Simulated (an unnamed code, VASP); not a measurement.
## B2P3 in VASP and in the unnamed code

Contents of INCAR:

```
SYSTEM = B2P3
  PREC = Accurate
  ENCUT = 600
  EDIFF = 1E-6
  ISMEAR = 0
  SIGMA = 0.1
  LREAL = .FALSE.
  LASPH = .TRUE.
  NELM = 100
  ALGO = Normal
  ISIF = 3
  LWAVE = .FALSE.
  LCHARG = .FALSE.
  GGA = PE
  IBRION = 2
  NSW = 90
  EDIFFG = -0.04
```

KPOINTS

```
regular mesh
0
G
  4 4 4
  0 0 0
```

POSCAR

```
B2P3
1.0
    2.6711082500     -3.3680226600      0.0000000000
    2.6711082500      3.3680226600      0.0000000000
    0.0000000000      0.0000000000      4.8755986800
B P
2 3
Direct
    0.1671284500      0.8328715500      0.0000000000
    0.8328715500      0.1671284500      0.0000000000
    0.5000000000      0.5000000000      0.6991788400
    0.5000000000      0.5000000000      0.3008211600
    0.0000000000      0.0000000000      0.5000000000
```

Input for the unnamed code:

```yaml
crystal:
  lattice:
    - [2.67110825, -3.36802266, 0.0]
    - [2.67110825, 3.36802266, 0.0]
    - [0.0, 0.0, 4.87559868]
  atoms:
    - { symbol: B, position: [0.16712845, 0.83287155, 0.0] }
    - { symbol: B, position: [0.83287155, 0.16712845, 0.0] }
    - { symbol: P, position: [0.5, 0.5, 0.69917884] }
    - { symbol: P, position: [0.5, 0.5, 0.30082116] }
    - { symbol: P, position: [0.0, 0.0, 0.5] }
basis:
  ecutwfc: 420
kpoints:
  mp_grid: { grid: [4, 4, 4] }
hamiltonian:
  xc: pbe
scf:
  occupations: { method: gaussian, width: 0.1 }
  lower_state_search: "off"
output:
  forces: true
  stress: true
  eigenvalues: true
relax:
  adjacent_minimum: "off"
  f_tol: 0.04
  max_steps: 70
  cell: { stress_tol: 0.4 }
```

Alike in both runs: task relaxation of cell and atoms; functional PBE; k mesh 4 × 4 × 4; occupations gaussian, width 0.1 eV; no spin polarisation.

|  | VASP | unnamed code |
| --- | --- | --- |
| version | VASP 6.6.1 | unnamed code |
| potentials or method | VASP PAW PBE potentials, release 64 (B, P), cutoff 600 eV | scalar-relativistic, plane waves, PAW |
| valence electrons in the cell | 21 | 21 |

|  | VASP | unnamed code | unnamed code less VASP |
| --- | --- | --- | --- |
| gap on the k mesh at the Fermi level, each at its own relaxed structure (eV) | none | none | - |
| relaxed volume (Å³/atom) | 11.35 | 11.36 | +0.014 |
| relaxed cell length with the largest relative difference (Å) | 3.074 | 3.076 | +0.0022 |

A gap of «none» marks a metal or a gap that the smearing closes.

The k mesh is coarse, so the values compare programs but aren't converged. Noted on VASP's run: the volume moved by over 15 %.

Time and hardware:

|  | VASP | unnamed code |
| --- | --- | --- |
| wall time | not given | 47 s |
| run on | 1 core | 1 thread |
| processor | Intel Xeon 6975P-C (Granite Rapids) | Arm Neoverse V1 |
| launch command | `mpirun -np 1 vasp_std > vasp.out` | `dft run input.yaml --threads 1 --pin off --max-ram 2560MiB --backend cpu --events-out ev --progress --plain --runs-dir out` |

Each run was timed once on a shared host, so it is rough. The unnamed code's time covers its whole relaxation, of 22 steps. The unnamed code was a development build.
